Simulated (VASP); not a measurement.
Input of a VASP 6.6.1 run:

Contents of INCAR:

```
  PREC = Accurate
  ENCUT = 500
  EDIFF = 1E-7
  ISMEAR = 0
  SIGMA = 0.01
  LREAL = False
  LASPH = True
  NELM = 120
  ALGO = Normal
  ISIF = 3
  LWAVE = False
  LCHARG = False
  GGA = PE
  IBRION = 2
  NSW = 100
  EDIFFG = -0.002
  GGA_COMPAT = False
  NELMIN = 4
```

KPOINTS

```
Automatic mesh
0
Gamma
  10 10 10
```

Contents of POSCAR:

```
SnTe
1.0
    0.0000000000      3.1500000000      3.1500000000
    3.1500000000      0.0000000000      3.1500000000
    3.1500000000      3.1500000000      0.0000000000
Sn Te
1 1
Direct
    0.0000000000      0.0000000000      0.0000000000
    0.5000000000      0.5000000000      0.5000000000
```

Potentials or basis: VASP PAW PBE potentials, release 64 (Sn_d, Te).

Launch:

```sh
$ cat potpaw_PBE.64/Sn_d/POTCAR potpaw_PBE.64/Te/POTCAR > POTCAR
$ mpirun -np 1 vasp_std > vasp.out
```

(1) What does it give for the relaxed cell?

(2) Predict the space group after relaxing (to 0.1 Å).

(3) What does it give for the relaxed volume?

(4) Predict the band gap on the k mesh.

Answers

(1) a = 4.532 Å, b = 4.532 Å, c = 4.532 Å, α = 60.00°, β = 60.00°, γ = 60.00°.

(2) Fm-3m (No. 225).

(3) 32.92 Å³/atom.

(4) 0.05 eV.

Caveat: semilocal functionals underestimate gaps, and a narrow one can read as zero; spin-orbit coupling is left out, which moves the levels of the heavy elements.

Timing: the PBE cell relaxation behind this (2 atoms in its input) needed 2.6 min on one MPI rank of Intel Xeon 8481C. The host was shared with other jobs.
